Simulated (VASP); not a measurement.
# Fe (Pm-3m) in VASP: further runs

Runs on Fe. Level: PBE. Tasks: single point.

All numbers are computed with VASP 6.6.1; they aren't measurements. Logs are shortened: lines on timing, memory, paths and dates and some standing lists are left out, and cuts for length are marked.

**1. The cell of the first run**

It takes space group Pm-3m (No. 221, cubic). Conventional cell: a = 2.269 Å, b = 2.269 Å, c = 2.269 Å, α = 90.00°, β = 90.00°, γ = 90.00°. Fe (site symmetry m-3m) has 6 Fe at 2.27 Å within 3.0 Å.

This isn't the form of Fe at room conditions, which is bcc.

**2. Single point, PBE (11.68 Å³/atom)**

INCAR reads:

```
SYSTEM = Fe
  PREC = Accurate
  ENCUT = 600
  EDIFF = 1E-6
  ISMEAR = -1
  SIGMA = 0.1
  LREAL = .False.
  LASPH = .True.
  NELM = 120
  ALGO = Normal
  ISIF = 2
  LWAVE = .False.
  LCHARG = .True.
  GGA = PE
  LELF = .True.
  LVHAR = .True.
  NBANDS = 10
  GGA_COMPAT = .False.
```

KPOINTS reads:

```
regular mesh
0
Gamma
  15 15 15
  0 0 0
```

POSCAR reads:

```
Fe
1.0
    2.2691808551      0.0000000000      0.0000000000
    0.0000000000      2.2691808551      0.0000000000
    0.0000000000      0.0000000000      2.2691808551
Fe
1
Direct
    0.0000000000      0.0000000000      0.0000000000
```

Potentials or basis: VASP PAW PBE potentials, release 64 (Fe).

Launch:

```bash
cat potpaw_PBE.64/Fe/POTCAR > POTCAR
mpirun -np 1 vasp_std > vasp.out
```

OUTCAR:

```text
SYSTEM = Fe
   PREC = Accurate
   ENCUT = 600
   EDIFF = 1E-6
   ISMEAR = -1
   LREAL = .False.
   LASPH = .True.
   NELM = 120
   ISIF = 2
   GGA = PE

 ion  position               nearest neighbor table
   1  0.000  0.000  0.000-

  LATTYP: Found a simple cubic cell.
 ALAT       =     2.2691808551

  Lattice vectors:

 A1 = (   2.2691808551,   0.0000000000,   0.0000000000)
 A2 = (   0.0000000000,   2.2691808551,   0.0000000000)
 A3 = (   0.0000000000,   0.0000000000,   2.2691808551)

Analysis of symmetry for initial positions (statically):
=====================================================================
 Subroutine PRICEL returns:
 Original cell was already a primitive cell.

 Routine SETGRP: Setting up the symmetry group for a
 simple cubic supercell.

 Subroutine GETGRP returns: Found 48 space group operations
 (whereof 48 operations were pure point group operations)
 out of a pool of 48 trial point group operations.

The static configuration has the point symmetry O_h .

Analysis of symmetry for dynamics (positions and initial velocities):
=====================================================================
 Subroutine PRICEL returns:
 Original cell was already a primitive cell.

 Routine SETGRP: Setting up the symmetry group for a
 simple cubic supercell.

 Subroutine GETGRP returns: Found 48 space group operations
 (whereof 48 operations were pure point group operations)
 out of a pool of 48 trial point group operations.

The dynamic configuration has the point symmetry O_h .

 Subroutine INISYM returns: Found 48 space group operations
 (whereof 48 operations are pure point group operations),
 and found     1 'primitive' translations

----------------------------------------------------------------------------------------

                                     Primitive cell

  volume of cell :      11.6844

  direct lattice vectors                    reciprocal lattice vectors
     2.269180855  0.000000000  0.000000000     0.440687659  0.000000000  0.000000000
     0.000000000  2.269180855  0.000000000     0.000000000  0.440687659  0.000000000
     0.000000000  0.000000000  2.269180855     0.000000000  0.000000000  0.440687659

  length of vectors
     2.269180855  2.269180855  2.269180855     0.440687659  0.440687659  0.440687659

  position of ions in fractional coordinates (direct lattice)
     0.000000000  0.000000000  0.000000000

  ion indices of the primitive-cell ions
   primitive index   ion index
                 1           1

----------------------------------------------------------------------------------------

 KPOINTS: regular mesh

Automatic generation of k-mesh.
 Grid dimensions read from file:
 generate k-points for:   15   15   15

 Generating k-lattice:

  Cartesian coordinates                     Fractional coordinates (reciprocal lattice)
     0.029379177  0.000000000  0.000000000     0.066666667  0.000000000  0.000000000
     0.000000000  0.029379177  0.000000000     0.000000000  0.066666667  0.000000000
     0.000000000  0.000000000  0.029379177     0.000000000  0.000000000  0.066666667

  Length of vectors
     0.029379177  0.029379177  0.029379177

  Shift w.r.t. Gamma in fractional coordinates (k-lattice)
     0.000000000  0.000000000  0.000000000

 Subroutine IBZKPT returns following result:
 ===========================================

 Found    120 irreducible k-points:

 Following reciprocal coordinates:
            Coordinates               Weight
  0.000000  0.000000  0.000000      1.000000
  0.066667  0.000000  0.000000      6.000000
  0.133333  0.000000  0.000000      6.000000
  0.200000  0.000000  0.000000      6.000000
  0.266667  0.000000  0.000000      6.000000
  0.333333  0.000000  0.000000      6.000000
[... 16 lines left out ...]
  0.266667  0.200000  0.000000     24.000000
  0.333333  0.200000  0.000000     24.000000
 [... further k-points ...]
   k-points           NKPTS =    120   k-points in BZ     NKDIM =    120   number of bands    NBANDS=     10
   number of dos      NEDOS =    301   number of ions     NIONS =      1
   total plane-waves  NPLWV =   5832
   dimension x,y,z NGX =    18 NGY =   18 NGZ =   18
   dimension x,y,z NGXF=    36 NGYF=   36 NGZF=   36
   ions per type =               1
   NGX,Y,Z   is equivalent  to a cutoff of  13.19, 13.19, 13.19 a.u.
   NGXF,Y,Z  is equivalent  to a cutoff of  26.37, 26.37, 26.37 a.u.
 SYSTEM =  Fe
   PREC   = accura    normal or accurate (medium, high low for compatibility)
   ISTART =      0    job   : 0-new  1-cont  2-samecut
   ICHARG =      2    charge: 1-file 2-atom 10-const
   ISPIN  =      1    spin polarized calculation?
   LNONCOLLINEAR =      F non collinear calculations
   LSORBIT =      F    spin-orbit coupling
   LASPH  =      T    aspherical Exc in radial PAW
   ENCUT  =  600.0 eV  44.10 Ry    6.64 a.u.   4.53  4.53  4.53*2*pi/ulx,y,z
   NELM   =    120;   NELMIN=  2; NELMDL= -5     # of ELM steps
   EDIFF  = 0.1E-05   stopping-criterion for ELM
   LREAL  =      F    real-space projection
   EDIFFG = 0.1E-04   stopping-criterion for IOM
   NSW    =      0    number of steps for IOM
   IBRION =     -1    ionic relax: 0-MD 1-quasi-New 2-CG
   NFREE  =      0    steps in history (QN), initial steepest desc. (CG)
   ISIF   =      2    stress and relaxation
   ISYM   =      2    0-nonsym 1-usesym 2-fastsym
   POTIM  = 0.5000    time-step for ionic-motion
   TEBEG  =    0.0;   TEEND  =   0.0 temperature during run
   PSTRESS=    0.0 pullay stress
   NELECT =       8.0000    total number of electrons
   NUPDOWN=      -1.0000    fix difference up-down
   EMIN   =  10.00;   EMAX   =-10.00  energy-range for DOS
   EFERMI =   0.00;   METHOD = LEGACY
   ISMEAR =    -1;   SIGMA  =   0.10  broadening in eV -4-tet -1-fermi 0-gaus
   EFERMI_NEDOS =   21; number of points for ismear=-14 and -15
   IALGO  =     38    algorithm
   IMIX   =      4    mixing-type and parameters
     AMIX     =   0.40;   BMIX     =  1.00
     AMIX_MAG =   1.60;   BMIX_MAG =  1.00
  volume/ion in A,a.u.               =      11.68        78.85
  Fermi-wavevector in a.u.,A,eV,Ry     =   1.442898  2.726682 28.326724  2.081955
  Thomas-Fermi vector in A             =   2.561367
   LORBIT       =      0    0 simple, 1 ext, 2 COOP (PROOUT), +10 PAW based schemes
   GGA     = PE    functional components
   LHFCALC =     F    Hartree Fock is set to
   AEXX    =    0.0000 exact exchange contribution
   IVDW    =     0    specifies the selected vdW correction
   LEPSILON=     F    determine dielectric tensor
   LRPA    =     F    only Hartree local field effects (RPA)
 non-spin polarized calculation
  energy-cutoff  :      600.00
  volume of cell :       11.68
 maximum number of plane-waves:       405
 NGX is ok and might be reduce to    18

 number of electron       7.9999999 magnetization

 Free energy of the ion-electron system (eV)
  ---------------------------------------------------
  ext. energy  EPLUGINS =         0.00000000
  ---------------------------------------------------
  free energy    TOTEN  =        -7.18956591 eV

  energy without entropy =       -7.11235048  energy(sigma->0) =       -7.15095820

 E-fermi :   5.7774     XC(G=0): -12.8873

 val. band max:        5.7772761194   @ k =   0.4667   0.0667   0.0000
 cond. band min:       5.8009654812   @ k =   0.4000   0.3333   0.0000
 fundamental gap:      0.0236893618
 Fermi energy:         5.7774360945

 k-point     1 :       0.0000    0.0000    0.0000
  band No.  band energies     occupation
      1      -2.4978      2.00000
      2       2.0026      2.00000
      3       2.0026      2.00000
      4       6.7462      0.00012
      5       6.7462      0.00012
      6       6.7462      0.00012
      7      26.4624      0.00000
      8      26.4624      0.00000
      9      26.4624      0.00000
     10      30.5306      0.00000

 k-point     2 :       0.0667    0.0000    0.0000
  band No.  band energies     occupation
      1      -2.3540      2.00000
      2       2.0288      2.00000
      3       2.0883      2.00000
      4       6.6699      0.00027
      5       6.6699      0.00027
      6       6.7523      0.00012
      7      24.7935      0.00000
      8      26.6666      0.00000
      9      26.6666      0.00000
     10      30.5093      0.00000

 k-point     3 :       0.1333    0.0000    0.0000
  band No.  band energies     occupation
      1      -1.9343      2.00000
      2       2.1035      2.00000
      3       2.3372      2.00000
      4       6.4587      0.00220
      5       6.4587      0.00220
      6       6.7693      0.00010
      7      22.0286      0.00000
      8      27.2625      0.00000
      9      27.2625      0.00000
     10      30.4453      0.00000

 k-point     4 :       0.2000    0.0000    0.0000
  band No.  band energies     occupation
      1      -1.2737      2.00000
      2       2.2152      2.00000
      3       2.7231      2.00000
      4       6.1593      0.04299
      5       6.1593      0.04299
      6       6.7945      0.00008
      7      19.2652      0.00000
      8      28.2075      0.00000
      9      28.2075      0.00000
     10      30.3402      0.00000
[... 222 lines left out ...]
 k-point    22 :       0.2000    0.2000    0.0000
  band No.  band energies     occupation
      1      -0.1734      2.00000
      2       2.6306      2.00000
      3       3.2615      2.00000
      4       5.6304      1.62621
      5       6.1659      0.04028
      6       6.3051      0.01017
      7      19.6174      0.00000
      8      21.4101      0.00000
      9      29.8577      0.00000
     10      31.8252      0.00000

 k-point    23 :       0.2667    0.2000    0.0000
  band No.  band energies     occupation
      1       0.5281      2.00000
      2       2.7633      2.00000
      3       3.6817      2.00000
      4       5.5188      1.86002
      5       5.9071      0.42930
      6       6.2945      0.01130
      7      17.5533      0.00000
      8      21.7326      0.00000
      9      31.0323      0.00000
     10      31.9410      0.00000

 k-point    24 :       0.3333    0.2000    0.0000
  band No.  band energies     occupation
      1       1.2460      2.00000
      2       2.8449      2.00000
      3       3.9021      2.00000
      4       5.6261      1.63922
      5       5.8616      0.60247
      6       6.3299      0.00794
      7      15.2553      0.00000
      8      22.6970      0.00000
      9      31.2963      0.00000
     10      32.4404      0.00000

 [... further k-points ...]

------------------------ aborting loop because EDIFF is reached ----------------------------------------

  FORCE on cell =-STRESS in cart. coord.  units (eV):
  Direction    XX          YY          ZZ          XY          YZ          ZX
  --------------------------------------------------------------------------------------
  -------------------------------------------------------------------------------------
  Total       -0.0684329     -0.0684329     -0.0684329      0.0000000      0.0000000      0.0000000
  in kB       -9.3835757     -9.3835757     -9.3835757      0.0000000      0.0000000      0.0000000
  external PRESSURE =      -9.3835757 kB  Pullay stress =       0.0000000 kB

 VOLUME and BASIS-vectors are now :
 -----------------------------------------------------------------------------
  energy-cutoff  :      600.00
  volume of cell :       11.68
      direct lattice vectors                 reciprocal lattice vectors
     2.269180855  0.000000000  0.000000000     0.440687659  0.000000000  0.000000000
     0.000000000  2.269180855  0.000000000     0.000000000  0.440687659  0.000000000
     0.000000000  0.000000000  2.269180855     0.000000000  0.000000000  0.440687659

 POSITION                                       TOTAL-FORCE (eV/Angst)
 -----------------------------------------------------------------------------------
      0.00000      0.00000      0.00000         0.000000      0.000000      0.000000
 -----------------------------------------------------------------------------------
    total drift:                                0.000000      0.000000      0.000000

  FREE ENERGIE OF THE ION-ELECTRON SYSTEM (eV)
  ---------------------------------------------------
  free  energy   TOTEN  =        -7.1895659077 eV

  energy  without entropy=       -7.1123504847  energy(sigma->0) =       -7.15095820
```

Wall time 14 s (1 thread of Intel Xeon 8481C, shared host); peak memory 0.13 GiB.

What came out:

```yaml
Free_energy: -7.1896 eV
Pressure: -0.9 GPa
Band_gap_on_the_k_mesh: zero (bands 4 and 5 overlap by 2.69 eV)
```

Caveat: the run has no spin polarisation.

**3. Single point, PBE**

INCAR reads:

```
SYSTEM = Fe
ALGO = Normal ; EDIFF = 1E-6
ENCUT = 600 ; GGA = PE
GGA_COMPAT = .False. ; ISIF = 2
ISMEAR = -1 ; LASPH = .True.
LCHARG = .True. ; LELF = .True.
LREAL = .False. ; LVHAR = .True.
LWAVE = .False. ; NBANDS = 10
NELM = 120 ; PREC = Accurate
SIGMA = 0.1
```

KPOINTS reads:

```
k-points
0
Gamma
  13 13 13
  0 0 0
```

POSCAR is that of step 2.

Potentials or basis: VASP PAW PBE potentials, release 64 (Fe).

Launch:

```bash
cat potpaw_PBE.64/Fe/POTCAR > POTCAR
mpirun -np 1 vasp_std > vasp.out
```

It took 6.4 s on 1 thread of Intel Xeon 8481C, shared host; peak memory 0.13 GiB.

Results (log left out):

- Free energy: -7.1879 eV
- Pressure: -0.9 GPa
- Band gap on the k mesh: zero (bands 4 and 5 overlap by 2.58 eV)

Levels at points of the mesh, in eV from the Fermi level:
| k point | band 2 | band 3 | band 4 | band 5 | band 6 | band 7 |
| --- | --- | --- | --- | --- | --- | --- |
| (0.00, 0.00, 0.00) | -3.78 | -3.78 | 0.97 | 0.97 | 0.97 | 20.69 |

Caveat: the run has no spin polarisation. Spin polarisation is off, so any magnetic state and its effect on volume and gap are missing.

The gap in the log of VASP goes by the Fermi energy; the results here count the filled bands.